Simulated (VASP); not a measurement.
Input of a VASP 6.6.1 run:

Contents of INCAR:

```
ALGO     = Normal         # electronic algorithm
EDIFF    = 1E-7           # SCF threshold, eV
ENCUT    = 520            # plane-wave cutoff, eV
GGA      = PS             # functional
ISIF     = 2              # what is computed and relaxed
ISMEAR   = 0              # smearing method
LASPH    = True           # aspherical terms in the spheres
LCHARG   = False          # write CHGCAR
LREAL    = Auto         
LWAVE    = False          # write WAVECAR
NBANDS   = 72             # bands
NELM     = 80             # most SCF steps
PREC     = Accurate       # precision mode
SIGMA    = 0.15           # smearing width, eV
```

File KPOINTS:

```
k-points
0
Gamma
  3 3 3
```

POSCAR

```
Al30Ga
1.0
    8.1000000000      0.0000000000      0.0000000000
    0.0000000000      8.1000000000      0.0000000000
    0.0000000000      0.0000000000      8.1000000000
Al Ga
30 1
Direct
    0.5022208642      0.0005998765      0.0001290123
    0.7452622222     -0.0013067901      0.2575181481
    0.2487119753      0.2484230864      0.0001732099
    0.5022333333      0.4978103704      0.0001416049
    0.7513756790      0.7510779012      0.0001341975
    0.2470960494     -0.0019072840      0.2470545679
    0.5027408642      0.2495195062      0.2470792593
    0.7503618519      0.4971800000      0.2472165432
    0.4933549383     -0.0020633333      0.5000976543
    0.7487445679      0.2510225926      0.5001393827
    0.7451727160     -0.0013491358      0.7426574074
   -0.0008676543      0.4975182716      0.0001577778
    0.2489880247      0.7509201235      0.0001570370
    0.0013391358      0.2548343210      0.2579792593
    0.2517593827      0.5004769136      0.2515337037
    0.4995070370      0.7481680247      0.2515901235
    0.0017712346     -0.0019153086      0.5001397531
    0.2541324691      0.2498125926      0.5001796296
    0.5013469136      0.4984593827      0.5001476543
    0.7501301235      0.7460290123      0.5001128395
    0.2471090123     -0.0018998765      0.7532130864
    0.5027203704      0.2495079012      0.7532101235
    0.7503560494      0.4972040741      0.7530486420
    0.0017988889      0.7528502469      0.2469111111
    0.0020348148      0.5068779012      0.5001593827
    0.2505355556      0.7493571605      0.5001629630
    0.0012600000      0.2548017284      0.7423434568
    0.2516887654      0.5004571605      0.7488081481
    0.4994660494      0.7481739506      0.7486781481
    0.0017593827      0.7528674074      0.7533862963
    0.9574809877      0.0427593827      0.0000424691
```

Potentials or basis: VASP PAW PBE potentials, release 64 (Al, Ga_d).

Command:

```console
$ cat potpaw_PBE.64/Al/POTCAR potpaw_PBE.64/Ga_d/POTCAR > POTCAR
$ mpirun -np 1 vasp_std > vasp.out
```

(1) Predict the largest force.

(2) Estimate the pressure.

## Answers

(1) 0.416 eV/Å.

(2) -2.4 GPa.

Caveat: the PAW data sets were made with another functional, which shifts forces and pressure a little.

Time and hardware: the PBEsol single point behind this (31 atoms in its input) took 7.9 min of wall time on one MPI rank of Intel Xeon 6975P-C (Granite Rapids). The host was shared with other jobs, which can slow a run.
